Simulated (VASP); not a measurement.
Wanted: the native input for a VASP 6.6.1 run.

```yaml
Task: single point
Functional: PBE
Potentials_or_basis: VASP PAW PBE potentials, release 64 (Cr_sv, B)
Cutoff: 700 eV
k_mesh: 12 × 12 × 10
Occupations: gaussian, width 0.1 eV
Spin: no spin polarisation
Dipole_correction: no
Further_INCAR_settings: ALGO = Normal; EDIFF = 1e-06; NBANDS = 24
```

The structure of CrB5 lies in POSCAR:

```
CrB5
1.0
    3.3321736267      0.0000000000      0.0000000000
   -1.6660868133      2.8857470106      0.0000000000
    0.0000000000      0.0000000000      4.2164171832
Cr B
1 5
Direct
    0.0000000000      0.0000000000      0.5000000000
    0.3333333333      0.6666666667      0.2125779723
    0.6666666667      0.3333333333      0.2125779723
    0.6666666667      0.3333333333      0.7874220277
    0.3333333333      0.6666666667      0.7874220277
    0.0000000000      0.0000000000      0.0000000000
```

The cell was generated, and may not be a known phase.

The input as run:

INCAR

```
  ALGO = Normal
  EDIFF = 1E-6
  ENCUT = 700
  GGA = PE
  GGA_COMPAT = F
  ISIF = 2
  ISMEAR = 0
  LASPH = T
  LCHARG = F
  LREAL = F
  LWAVE = F
  NBANDS = 24
  NELM = 120
  PREC = Accurate
  SIGMA = 0.1
```

KPOINTS

```
k-points
0
Gamma
  12 12 10
```

Potentials or basis: VASP PAW PBE potentials, release 64 (Cr_sv, B).

The run is started by

```sh
$ cat potpaw_PBE.64/Cr_sv/POTCAR potpaw_PBE.64/B/POTCAR > POTCAR
$ mpirun -np 1 vasp_std > vasp.out
```

Results of the run:

The pressure is -0.3 GPa and the largest force is 0.018 eV/Å. The band gap on the k mesh is zero (an odd number of electrons rules out a gap without spin polarisation).

Caveat: an odd number of electrons without spin polarisation forces a metal; a magnetic or distorted state may lie lower; the run has no spin polarisation.

Wall time 3.3 min on 1 thread of Intel(R) Xeon(R) Platinum 8375C CPU @ 2.90GHz (Ice Lake), on a shared host, peak memory 0.28 GiB.
